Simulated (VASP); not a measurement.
A run of VASP 6.6.1 is set up as follows.

File INCAR:

```
PREC = Accurate
ENCUT = 600
EDIFF = 1E-6
ISMEAR = 0
SIGMA = 0.2
LREAL = False
LASPH = True
NELM = 120
ALGO = Normal
ISIF = 2
LWAVE = False
LCHARG = False
GGA = PE
NBANDS = 18
GGA_COMPAT = False
```

KPOINTS

```
Automatic mesh
0
Gamma
  5 5 4
```

File POSCAR:

```
Be6S
1.0
    4.2960787086     -0.0000000031      0.0000000000
   -2.1480393516      3.7205132999      0.0000000000
    0.0000000000      0.0000000000      5.4053026368
Be S
6 1
Direct
    0.5000000000      0.0000000000      0.0000000000
    0.0000000000      0.5000000000      0.0000000000
    0.5000000000      0.5000000000      0.0000000000
    0.5000000000      0.0000000000      0.5000000000
    0.0000000000      0.5000000000      0.5000000000
    0.5000000000      0.5000000000      0.5000000000
    0.0000000000      0.0000000000      0.5000000000
```

Potentials or basis: VASP PAW PBE potentials, release 64 (Be, S).

Run with:

```console
$ cat potpaw_PBE.64/Be/POTCAR potpaw_PBE.64/S/POTCAR > POTCAR
$ mpirun -np 1 vasp_std > vasp.out
```

Question: Predict the pressure.

Answer: 0.3 GPa.

Question: Predict the band gap on the k mesh.

Answer: Zero (bands 9 and 10 overlap by 1.62 eV).

Stress tensor (GPa, compression positive):
```
0.29 0.00 0.00
0.00 0.29 0.00
0.00 0.00 0.44
```

The PBE single point behind this (7 atoms in its input) took 29 s of wall time on one MPI rank of Intel Xeon (Emerald Rapids). The host was shared with other jobs, which can slow a run.
